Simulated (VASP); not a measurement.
Wanted: the native input for a VASP 6.6.1 run.

```yaml
Task: relaxation of cell and atoms
Functional: PBE
Potentials_or_basis: VASP PAW PBE potentials, release 64 (Li_sv, H_h)
Cutoff: 1230 eV
k_mesh: 6 × 6 × 6
Occupations: gaussian, width 0.1 eV
Spin: no spin polarisation
Dipole_correction: no
Further_INCAR_settings: ALGO = Normal; EDIFF = 1e-07; IBRION = 2; EDIFFG = -0.04; NSW = 90; ISIF = 3
```

The structure of LiH5 lies in POSCAR:

```
LiH5
1.0
    4.2582567000      0.0000000000      0.0000000000
   -2.1291283500      3.6877584800      0.0000000000
    0.0000000000      0.0000000000      3.3116752400
Li H
1 5
Direct
    0.0000000000      0.0000000000      0.0739180000
    0.3333333300      0.6666666700      0.0140397600
    0.6666666700      0.3333333300      0.0140397600
    0.5000000000      0.0000000000      0.4660008200
    0.5000000000      0.5000000000      0.4660008200
    0.0000000000      0.5000000000      0.4660008200
```

These files were run (other wordings do the same):

INCAR

```
SYSTEM = LiH5
PREC     = Accurate       ! precision mode
ENCUT    = 1230           ! plane-wave cutoff, eV
EDIFF    = 1E-7           ! SCF threshold, eV
ISMEAR   = 0              ! smearing method
SIGMA    = 0.1            ! smearing width, eV
LREAL    = .FALSE.        ! projectors in reciprocal space
LASPH    = .TRUE.         ! aspherical terms in the spheres
NELM     = 120            ! most SCF steps
ALGO     = Normal         ! electronic algorithm
ISIF     = 3              ! what is computed and relaxed
LWAVE    = .FALSE.        ! write WAVECAR
LCHARG   = .FALSE.        ! write CHGCAR
GGA      = PE             ! functional
IBRION   = 2              ! ionic algorithm
NSW      = 90             ! ionic steps
EDIFFG   = -0.04          ! ionic threshold
GGA_COMPAT= .FALSE.      
NELMIN   = 4
```

KPOINTS

```
regular mesh
0
G
  6 6 6
  0 0 0
```

Potentials or basis: VASP PAW PBE potentials, release 64 (Li_sv, H_h).

Command:

```sh
$ cat potpaw_PBE.64/Li_sv/POTCAR potpaw_PBE.64/H_h/POTCAR > POTCAR
$ mpirun -np 1 vasp_std > vasp.out
```

It gave:

- Relaxed volume: 6.38 Å³/atom
- Relaxed cell: a = 4.045 Å, b = 4.045 Å, c = 2.701 Å, α = 90.00°, β = 90.00°, γ = 120.00°
- Space group after relaxing (to 0.1 Å): P6mm (No. 183)
- Pressure after relaxing: -0.1 GPa
- Largest force after relaxing: 0.017 eV/Å
- Band gap on the k mesh: zero (bands 4 and 5 overlap by 1.50 eV)

Caveat: the volume moved by over 15 % at a fixed basis, so the end points are rough.

Wall time 17 min on 1 thread of Intel(R) Xeon(R) Platinum 8259CL CPU @ 2.50GHz (Skylake/Cascade Lake) (shared host), peak memory 0.33 GiB.
